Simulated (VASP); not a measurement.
**C: single point with PBE**

The system is C.

```xyz
8
Lattice="1.8834 -2.0224 0.0000 1.8834 2.0224 0.0000 0.0000 0.0000 5.4239" Properties=species:S:1:pos:R:3 pbc="T T T"
C     0.7370   -0.2593    3.3695
C     1.1465   -0.2593    0.6576
C     3.0299    0.2593    3.3695
C     2.6204   -0.2593    4.7663
C     2.6204    0.2593    0.6576
C     1.1465    0.2593    4.7663
C     3.0299   -0.2593    2.0544
C     0.7370    0.2593    2.0544
```

The cell was generated, and may not be a known phase.

```
Program             : VASP 6.6.1
Task                : single point
Functional          : PBE
Potentials or basis : VASP PAW PBE potentials, release 64 (C)
Cutoff              : 520 eV
k mesh              : 6 × 6 × 4
Occupations         : gaussian, width 0.1 eV
Spin                : no spin polarisation
```

The pressure is 76.4 GPa and the largest force is 4.858 eV/Å. The band gap on the k mesh is zero (bands 16 and 17 overlap by 0.74 eV).

Forces in eV/Å, atoms in the order of the input:
```
C    0.609 -1.861  4.446
C   -0.609 -1.861  4.446
C   -0.609  1.861  4.446
C    0.609 -1.861 -4.446
C    0.609  1.861  4.446
C   -0.609  1.861 -4.446
C   -0.609 -1.861 -4.446
C    0.609  1.861 -4.446
```

Stress tensor (GPa, compression positive):
```
102.73   0.00   0.00
  0.00  35.91   0.00
  0.00   0.00  90.49
```

Levels at points of the mesh, in eV from the Fermi level:
| k point | band 14 | band 15 | band 16 | band 17 | band 18 | band 19 |
| --- | --- | --- | --- | --- | --- | --- |
| (0.00, 0.00, 0.00) | -3.61 | -1.28 | -0.24 | -0.18 | 0.10 | 1.74 |
| (0.50, 0.00, 0.00) | -4.15 | -2.15 | -2.15 | 0.80 | 0.80 | 4.45 |
| (0.50, 0.50, 0.00) | -6.23 | -2.26 | -1.02 | 2.75 | 4.21 | 5.82 |
| (0.00, 0.00, 0.50) | -4.23 | -0.87 | -0.87 | -0.72 | -0.72 | 4.55 |
| (0.50, 0.00, 0.50) | -3.94 | -1.06 | -1.06 | 1.16 | 1.16 | 4.13 |
| (0.50, 0.50, 0.50) | -6.21 | -5.12 | -5.12 | 6.60 | 6.60 | 7.45 |

Run time: 24 s on 1 thread of Intel(R) Xeon(R) Platinum 8488C (Sapphire Rapids), with other jobs on the host, peak memory 0.16 GiB.

Caveat: the k points lie up to 0.38 Å⁻¹ apart, too coarse for converged energies and pressures of a metal; forces of over 1 eV/Å act on the atoms, so gaps and moduli don't describe the material at rest.
